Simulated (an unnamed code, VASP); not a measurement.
Ti3S2: VASP beside the unnamed code

```
Ti S
1.0
     2.71311    1.56642    3.23762
    -2.71311    1.56642    3.23762
     0.00000   -3.13283    3.23762
Ti S
3 2
Direct
  0.00000 0.33565 0.66434
  0.66434 0.00000 0.33565
  0.33565 0.66434 0.00000
  0.16784 0.16784 0.16784
  0.83216 0.83216 0.83216
```

Alike in both runs: functional HSE06; k mesh 4 × 4 × 4; occupations fermi-dirac, width 0.05 eV; no spin polarisation.

|  | VASP | unnamed code |
| --- | --- | --- |
| version | VASP 6.6.1 | unnamed code |
| potentials or method | VASP PAW PBE potentials, release 64 (Ti_sv, S) | unnamed-code PAW |
| plane-wave cutoff (eV) | 520 | 420 |
| valence electrons in the cell | 48 | 48 |
| task | single point | band structure |

```csv
,VASP,unnamed code,unnamed code less VASP
gap on the k mesh at the Fermi level (eV),none,none,-
pressure (GPa),-3.6,-3.4,+0.16
"traceless stress, the component that is largest in VASP (GPa)",-0.19,-0.23,-0.042
rms of the force components (eV/Å),0.046,0.046,-0.0003
```

Atom by atom the forces differ by 0.001 eV/Å (rms over components). A gap of «none» marks a metal or a gap that the smearing closes.

The k mesh is coarse, so the values compare programs but aren't converged.

Run times:

- unnamed code: 63 s of wall time on 1 NVIDIA H100 GPU, with 2 threads of an AMD EPYC 7R13 (Zen 3).

Each run was timed once on a host shared with other jobs, which can slow it. A run may also have computed things that aren't shown. The unnamed code was a development build. These times show the scale of the cost.
